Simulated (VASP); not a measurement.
# Ga2SnO2 (P3m1) in VASP: further runs, part 2 of 2

VASP 6.6.1.

## 4. Single point, PBE

This run uses another cell than the first one, of 15.34 Å³/atom.

The input, INCAR:

```
ALGO = Normal
EDIFF = 1E-7
ENCUT = 520
GGA = PE
ISIF = 2
ISMEAR = 0
LASPH = True
LCHARG = True
LELF = True
LREAL = False
LVHAR = True
LWAVE = False
NBANDS = 34
NELM = 100
PREC = Accurate
SIGMA = 0.1
```

The input, KPOINTS:

```
k-points
0
Gamma
  12 12 4
```

The input, POSCAR:

```
Ga2SnO2
1.0
    3.0862919091      0.0000000000      0.0000000000
   -1.5431459546      2.6728071967      0.0000000000
    0.0000000000      0.0000000000      9.2998656252
Ga Sn O
2 1 2
Direct
    0.0000000000      0.0000000000      0.0046047154
    0.6666666667      0.3333333333      0.3124300937
    0.3333333333      0.6666666667      0.5916924456
    0.6666666667      0.3333333333      0.9175275358
    0.3333333333      0.6666666667      0.1437452096
```

Potentials or basis: VASP PAW PBE potentials, release 64 (Ga_d, Sn_d, O).

Run with:

```console
> cat potpaw_PBE.64/Ga_d/POTCAR potpaw_PBE.64/Sn_d/POTCAR potpaw_PBE.64/O/POTCAR > POTCAR
> mpirun -np 1 vasp_std > vasp.out
```

OUTCAR:

```text
EDIFF = 1E-7
   ENCUT = 520
   GGA = PE
   ISIF = 2
   ISMEAR = 0
   LASPH = True
   LREAL = False
   NELM = 100
   PREC = Accurate

 ion  position               nearest neighbor table
   1  0.000  0.000  0.005-   4 1.96   4 1.96   4 1.96   5 2.20   5 2.20   5 2.20
   2  0.667  0.333  0.312-   5 2.37   5 2.37   5 2.37   3 3.15   3 3.15   3 3.15
   3  0.333  0.667  0.592-   2 3.15   2 3.15   2 3.15
   4  0.667  0.333  0.918-   1 1.96   1 1.96   1 1.96
   5  0.333  0.667  0.144-   1 2.20   1 2.20   1 2.20   2 2.37   2 2.37   2 2.37

  LATTYP: Found a hexagonal cell.
 ALAT       =     3.0862919091
 C/A-ratio  =     3.0132812770

  Lattice vectors:

 A1 = (   3.0862919091,   0.0000000000,   0.0000000000)
 A2 = (  -1.5431459546,   2.6728071967,   0.0000000000)
 A3 = (   0.0000000000,   0.0000000000,   9.2998656252)

Analysis of symmetry for initial positions (statically):
=====================================================================
 Subroutine PRICEL returns:
 Original cell was already a primitive cell.

 Routine SETGRP: Setting up the symmetry group for a
 hexagonal supercell.

 Subroutine GETGRP returns: Found  6 space group operations
 (whereof  6 operations were pure point group operations)
 out of a pool of 24 trial point group operations.

The static configuration has the point symmetry C_3v.

Analysis of symmetry for dynamics (positions and initial velocities):
=====================================================================
 Subroutine PRICEL returns:
 Original cell was already a primitive cell.

 Routine SETGRP: Setting up the symmetry group for a
 hexagonal supercell.

 Subroutine GETGRP returns: Found  6 space group operations
 (whereof  6 operations were pure point group operations)
 out of a pool of 24 trial point group operations.

The dynamic configuration has the point symmetry C_3v.

 Subroutine INISYM returns: Found  6 space group operations
 (whereof  6 operations are pure point group operations),
[... 122 lines left out ...]
     AMIX_MAG =   1.60;   BMIX_MAG =  1.00
  volume/ion in A,a.u.               =      15.34       103.54
  Fermi-wavevector in a.u.,A,eV,Ry     =   1.438077  2.717572 28.137744  2.068066
  Thomas-Fermi vector in A             =   2.557084
   LORBIT       =      0    0 simple, 1 ext, 2 COOP (PROOUT), +10 PAW based schemes
   GGA     = PE    functional components
   LHFCALC =     F    Hartree Fock is set to
   AEXX    =    0.0000 exact exchange contribution
   IVDW    =     0    specifies the selected vdW correction
   LEPSILON=     F    determine dielectric tensor
   LRPA    =     F    only Hartree local field effects (RPA)
 non-spin polarized calculation
 Gauss-broadening in eV      SIGMA  =   0.10
  energy-cutoff  :      520.00
  volume of cell :       76.72
 maximum number of plane-waves:      2082
 NGX is ok and might be reduce to    24

 number of electron      51.9999995 magnetization

 Free energy of the ion-electron system (eV)
  ---------------------------------------------------
  ext. energy  EPLUGINS =         0.00000000
  ---------------------------------------------------
  free energy    TOTEN  =       -24.21816342 eV

  energy without entropy =      -24.21516345  energy(sigma->0) =      -24.21666344

 E-fermi :   6.5225     XC(G=0): -10.9295

 val. band max:        6.5138971293   @ k =   0.0833   0.0000   0.5000
 cond. band min:       6.5293007889   @ k =   0.3333   0.3333   0.5000
 fundamental gap:      0.0154036595
 Fermi energy:         6.5224577642

 k-point     1 :       0.0000    0.0000    0.0000
  band No.  band energies     occupation
      1     -15.2150      2.00000
      2     -15.0972      2.00000
      3     -15.0972      2.00000
      4     -14.9659      2.00000
      5     -14.9659      2.00000
      6     -13.8168      2.00000
[... 877 lines left out ...]
     33      15.8334      0.00000
     34      15.9539      0.00000

 [... further k-points ...]

------------------------ aborting loop because EDIFF is reached ----------------------------------------

  FORCE on cell =-STRESS in cart. coord.  units (eV):
  Direction    XX          YY          ZZ          XY          YZ          ZX
  --------------------------------------------------------------------------------------
  -------------------------------------------------------------------------------------
  Total        0.1788338      0.1788338      0.0793090     -0.0000000      0.0000000      0.0000000
  in kB        3.7348990      3.7348990      1.6563496     -0.0000000      0.0000000      0.0000000
  external PRESSURE =       3.0420492 kB  Pullay stress =       0.0000000 kB

 VOLUME and BASIS-vectors are now :
 -----------------------------------------------------------------------------
  energy-cutoff  :      520.00
  volume of cell :       76.72
      direct lattice vectors                 reciprocal lattice vectors
     3.086291909  0.000000000  0.000000000     0.324013421  0.187069236  0.000000000
    -1.543145955  2.672807197  0.000000000     0.000000000  0.374138472  0.000000000
     0.000000000  0.000000000  9.299865625     0.000000000  0.000000000  0.107528435

 POSITION                                       TOTAL-FORCE (eV/Angst)
 -----------------------------------------------------------------------------------
      0.00000      0.00000      0.04282        -0.000000      0.000000     -0.000602
      1.54315      0.89094      2.90556         0.000000      0.000000      0.031429
     -0.00000      1.78187      5.50266        -0.000000      0.000000      0.004279
      1.54315      0.89094      8.53288        -0.000000      0.000000     -0.053030
     -0.00000      1.78187      1.33681         0.000000     -0.000000      0.017924
 -----------------------------------------------------------------------------------
    total drift:                               -0.000000      0.000000      0.002001

  FREE ENERGIE OF THE ION-ELECTRON SYSTEM (eV)
  ---------------------------------------------------
  free  energy   TOTEN  =       -24.2181634243 eV

  energy  without entropy=      -24.2151634461  energy(sigma->0) =      -24.21666344
```

It took 5.4 min on 1 thread of Intel Xeon 8259CL, shared host; peak memory 0.3 GiB.

Results:

```yaml
Free_energy: -24.2182 eV
Pressure: 0.3 GPa
Largest_force: 0.053 eV/Å
Band_gap_on_the_k_mesh: zero (bands 26 and 27 overlap by 1.43 eV)
```

Forces on the atoms (eV/Å):
```
Ga   0.000  0.000 -0.001
Ga   0.000  0.000  0.031
Sn   0.000  0.000  0.004
O    0.000  0.000 -0.053
O    0.000  0.000  0.018
```

Stress tensor (GPa, compression positive):
```
0.37 0.00 0.00
0.00 0.37 0.00
0.00 0.00 0.17
```

Levels at points of the mesh, in eV from the Fermi level:
| k point | band 22 | band 23 | band 24 | band 25 | band 26 | band 27 | band 28 | band 29 | band 30 | band 31 |
| --- | --- | --- | --- | --- | --- | --- | --- | --- | --- | --- |
| (0.00, 0.00, 0.00) | -3.20 | -3.05 | -3.05 | -2.71 | -1.64 | 2.48 | 3.30 | 7.75 | 8.97 | 8.97 |
| (0.50, 0.00, 0.00) | -4.76 | -4.42 | -3.25 | -3.07 | -1.76 | -0.54 | 2.67 | 3.44 | 4.62 | 4.99 |
| (0.00, 0.00, 0.50) | -3.20 | -3.20 | -3.05 | -3.05 | -0.17 | 1.12 | 4.14 | 6.95 | 8.87 | 8.87 |
| (0.50, 0.00, 0.50) | -4.76 | -4.51 | -3.40 | -3.08 | -1.52 | -0.56 | 2.26 | 3.90 | 4.64 | 5.35 |

Caveat: spin-orbit coupling is left out, which moves the levels of the heavy elements.

## 5. Single point, PBE

The input, INCAR:

```
  PREC = Accurate
  ENCUT = 600
  EDIFF = 1E-6
  ISMEAR = 0
  SIGMA = 0.1
  LREAL = F
  LASPH = T
  NELM = 120
  ALGO = Normal
  ISIF = 2
  LWAVE = F
  LCHARG = F
  GGA = PE
  NBANDS = 34
  GGA_COMPAT = F
```

The input, KPOINTS:

```
Automatic mesh
0
Gamma
  6 6 2
```

The input, POSCAR:

```
Ga2SnO2
1.0
    3.1009461385      0.0000000000      0.0000000000
   -1.5504730693      2.6854981317      0.0000000000
    0.0000000000      0.0000000000      9.0062734870
Ga Sn O
2 1 2
Direct
    0.0000000000      0.0000000000      0.0011825208
    0.6666666667      0.3333333333      0.3234110185
    0.3333333333      0.6666666667      0.6034723990
    0.6666666667      0.3333333333      0.9055809101
    0.3333333333      0.6666666667      0.1363531516
```

Run with:

```console
> cat potpaw_PBE.64/Ga_d/POTCAR potpaw_PBE.64/Sn_d/POTCAR potpaw_PBE.64/O/POTCAR > POTCAR
> mpirun -np 1 vasp_std > vasp.out
```

Wall time 49 s (1 thread of Intel Xeon (Emerald Rapids), shared host); peak memory 0.24 GiB.

The run converged. Its results:

| Quantity | Value |
| --- | --- |
| Free energy | -24.1718 eV |
| Pressure | 0.0 GPa |
| Largest force | 0.705 eV/Å |
| Band gap on the k mesh | zero (bands 26 and 27 overlap by 1.67 eV) |

Forces in eV/Å, atoms in the order of the input:
```
Ga   0.000  0.000  0.010
Ga   0.000  0.000 -0.705
Sn   0.000  0.000  0.493
O    0.000  0.000 -0.005
O    0.000  0.000  0.206
```

Stress tensor (GPa, compression positive):
```
-1.31  0.00  0.00
 0.00 -1.31  0.00
 0.00  0.00  2.47
```

Levels at points of the mesh, in eV from the Fermi level:
```tsv
k point	band 22	band 23	band 24	band 25	band 26	band 27	band 28	band 29	band 30	band 31
(0.00, 0.00, 0.00)	-3.24	-3.10	-3.10	-2.70	-1.94	2.60	3.21	7.60	8.35	8.35
(0.50, 0.00, 0.00)	-4.81	-4.46	-3.43	-3.05	-2.15	-1.06	2.49	3.21	3.90	4.66
(0.00, 0.00, 0.50)	-3.24	-3.24	-3.10	-3.10	-0.13	0.97	4.23	6.80	8.23	8.23
(0.50, 0.00, 0.50)	-4.87	-4.81	-3.56	-3.05	-1.83	-1.07	2.01	3.75	3.93	5.00
```

Caveat: the k points lie up to 0.39 Å⁻¹ apart, too coarse for converged energies and pressures of a metal; spin-orbit coupling is left out, which moves the levels of the heavy elements.

## 6. Summary

```tsv
task	cell	k mesh	cutoff (eV)	smearing	gap on the mesh (eV)	pressure (GPa)	largest force (eV/Å)
single point	a = 3.101, b = 3.101, c = 9.006 Å, angles 90.0, 90.0, 120.0°, 5 atoms, atomic positions A	4 × 4 × 2	520	gaussian 0.15 eV	none	-0.3	0.04
relaxation of cell and atoms	relaxed from a = 3.200, b = 3.200, c = 8.900 Å, angles 90.0, 90.0, 120.0°, 5 atoms, atomic positions B	4 × 4 × 2	600	gaussian 0.15 eV	none	-0.2	0.07
single point	a = 3.086, b = 3.086, c = 9.300 Å, angles 90.0, 90.0, 120.0°, 5 atoms, atomic positions C	12 × 12 × 4	520	gaussian 0.1 eV	none	0.3	0.05
single point	a = 3.101, b = 3.101, c = 9.006 Å, angles 90.0, 90.0, 120.0°, 5 atoms, atomic positions A	6 × 6 × 2	600	gaussian 0.1 eV	none	0.0	0.70
```

Alike in all rows: level PBE; potentials or basis VASP PAW PBE potentials, release 64 (Ga_d, Sn_d, O); no spin polarisation.

Caveats: some runs use coarse meshes; spin-orbit coupling is left out, which moves the levels of the heavy elements; the relaxation stopped at a loose force limit of 0.08 eV/Å, so its end isn't a converged minimum (at least some runs).

Absolute energies hang on the potentials; compare differences alone.

The gap in the log of VASP goes by the Fermi energy; the results here count the filled bands.